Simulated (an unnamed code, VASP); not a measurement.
**ScB2N3: VASP beside the unnamed code**

File INCAR:

```
SYSTEM = ScB2N3
ALGO = Normal ; EDIFF = 1E-6
EDIFFG = -0.04 ; ENCUT = 600
GGA = PE ; IBRION = 2
ISIF = 3 ; ISMEAR = 0
LASPH = .TRUE. ; LCHARG = .FALSE.
LREAL = .FALSE. ; LWAVE = .FALSE.
NELM = 60 ; NSW = 90
PREC = Accurate ; SIGMA = 0.1
```

Contents of KPOINTS:

```
k-points
0
G
  6 6 6
  0 0 0
```

Contents of POSCAR:

```
ScB2N3
1.0
    4.6314382500      0.0000000000      0.0000000000
   -2.3157191300      4.0109431800      0.0000000000
    0.0000000000      0.0000000000      3.6942599300
Sc B N
1 2 3
Direct
    0.0000000000      0.0000000000      0.5000000000
    0.3333333300      0.6666666700      0.0000000000
    0.6666666700      0.3333333300      0.0000000000
    0.4916178700      0.0000000000      0.0000000000
    0.0000000000      0.4916178700      0.0000000000
    0.5083821300      0.5083821300      0.0000000000
```

Input for the unnamed code:

```yaml
crystal:
  lattice:
    - [4.63143825, 0.0, 0.0]
    - [-2.31571913, 4.01094318, 0.0]
    - [0.0, 0.0, 3.69425993]
  atoms:
    - { symbol: Sc, position: [0.0, 0.0, 0.5] }
    - { symbol: B, position: [0.33333333, 0.66666667, 0.0] }
    - { symbol: B, position: [0.66666667, 0.33333333, 0.0] }
    - { symbol: "N", position: [0.49161787, 0.0, 0.0] }
    - { symbol: "N", position: [0.0, 0.49161787, 0.0] }
    - { symbol: "N", position: [0.50838213, 0.50838213, 0.0] }
basis:
  ecutwfc: 420
kpoints:
  mp_grid: { grid: [6, 6, 6] }
hamiltonian:
  xc: pbe
scf:
  occupations: { method: gaussian, width: 0.1 }
  lower_state_search: "off"
output:
  forces: true
  stress: true
  eigenvalues: true
relax:
  adjacent_minimum: "off"
  f_tol: 0.04
  max_steps: 70
  cell: { stress_tol: 0.4 }
```

Alike in both runs: task relaxation of cell and atoms; functional PBE; k mesh 6 × 6 × 6; occupations gaussian, width 0.1 eV; no spin polarisation.

|  | VASP | unnamed code |
| --- | --- | --- |
| version | VASP 6.6.1 | unnamed code |
| potentials or method | VASP PAW PBE potentials, release 64 (Sc_sv, B, N), cutoff 600 eV | scalar-relativistic, plane waves, PAW |
| valence electrons in the cell | 32 | 32 |

The unnamed code gave:

- gap on the k mesh at the Fermi level, each at its own relaxed structure (eV): 1.46
- relaxed volume (Å³/atom): 9.31
- relaxed cell length with the largest relative difference (Å): 4.561

Q: What did VASP give for the same quantities?

A: gap on the k mesh at the Fermi level, each at its own relaxed structure (eV): 1.45; relaxed volume (Å³/atom): 9.31; relaxed cell length with the largest relative difference (Å): 4.561.

Noted on VASP's run: the volume moved by over 15 %.

Time and hardware:

- unnamed code: 130 s of wall time on 1 thread of an Arm Neoverse N1, started by `dft run input.yaml --threads 1 --pin off --max-ram 2560MiB --backend cpu --events-out ev --progress --plain --runs-dir out`.

Each time is that of a single run on a host shared with other jobs, which can slow it. The unnamed code's time covers its whole relaxation, of 13 steps. The unnamed code was a development build. These times show the scale of the cost.
